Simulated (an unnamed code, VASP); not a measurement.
**One calculation of SnTe3, two programs**

The input INCAR:

```
SYSTEM = SnTe3
PREC = Accurate
ENCUT = 600
EDIFF = 1E-7
ISMEAR = 0
SIGMA = 0.1
LREAL = .False.
LASPH = .True.
NELM = 60
ALGO = Normal
ISIF = 3
LWAVE = .False.
LCHARG = .False.
GGA = PE
IBRION = 2
NSW = 90
EDIFFG = -0.04
```

Contents of KPOINTS:

```
regular mesh
0
Gamma
  4 4 4
  0 0 0
```

POSCAR

```
SnTe3
1.0
    5.6008657100      0.0000000000      0.0000000000
    0.0000000000      5.6008657100      0.0000000000
    0.0000000000      0.0000000000      5.6008657100
Sn Te
1 3
Direct
    0.0000000000      0.0000000000      0.0000000000
    0.0000000000      0.5000000000      0.5000000000
    0.5000000000      0.0000000000      0.5000000000
    0.5000000000      0.5000000000      0.0000000000
```

Input for the unnamed code:

```yaml
crystal:
  lattice:
    - [5.60086571, 0.0, 0.0]
    - [0.0, 5.60086571, 0.0]
    - [0.0, 0.0, 5.60086571]
  atoms:
    - { symbol: Sn, position: [0.0, 0.0, 0.0] }
    - { symbol: Te, position: [0.0, 0.5, 0.5] }
    - { symbol: Te, position: [0.5, 0.0, 0.5] }
    - { symbol: Te, position: [0.5, 0.5, 0.0] }
basis:
  ecutwfc: 420
kpoints:
  mp_grid: { grid: [4, 4, 4] }
hamiltonian:
  xc: pbe
scf:
  occupations: { method: gaussian, width: 0.1 }
  lower_state_search: "off"
output:
  forces: true
  stress: true
  eigenvalues: true
relax:
  adjacent_minimum: "off"
  f_tol: 0.04
  max_steps: 70
  cell: { stress_tol: 0.4 }
```

Change from the starting cell: species swapped into the SmY3 type (Pm-3m, No. 221).

Alike in both runs: task relaxation of cell and atoms; functional PBE; k mesh 4 × 4 × 4; occupations gaussian, width 0.1 eV; no spin polarisation.

|  | VASP | unnamed code |
| --- | --- | --- |
| version | VASP 6.6.1 | unnamed code |
| potentials or method | VASP PAW PBE potentials, release 64 (Sn_d, Te), cutoff 600 eV | scalar-relativistic, plane waves, PAW |
| valence electrons in the cell | 32 | 62 |

The unnamed code gave:

```
gap on the k mesh at the Fermi level, each at its own relaxed structure (eV) : none
relaxed volume (Å³/atom)                                                     : 29.46
relaxed cell length with the largest relative difference (Å)                 : 4.903
```

Question: Estimate VASP's values.

Answer: gap on the k mesh at the Fermi level, each at its own relaxed structure (eV): none; relaxed volume (Å³/atom): 29.35; relaxed cell length with the largest relative difference (Å): 4.896.

A gap of «none» marks a metal or a gap that the smearing closes. VASP's potentials hold 32 valence electrons a cell and the unnamed code's 62, so a difference there can come from the potentials and not from the codes.

Spin-orbit coupling is off throughout. Noted on VASP's run: the volume moved by over 15 %.

Time and hardware:

- unnamed code: 39 s of wall time on 1 thread of an Intel Xeon at 2.7 GHz, started by `dft run input.yaml --threads 1 --pin off --max-ram 2560MiB --backend cpu --events-out ev --progress --plain --runs-dir out`.

Each time is that of a single run on a host shared with other jobs, which can slow it. The unnamed code's time covers its whole relaxation, of 7 steps. The unnamed code was a development build.
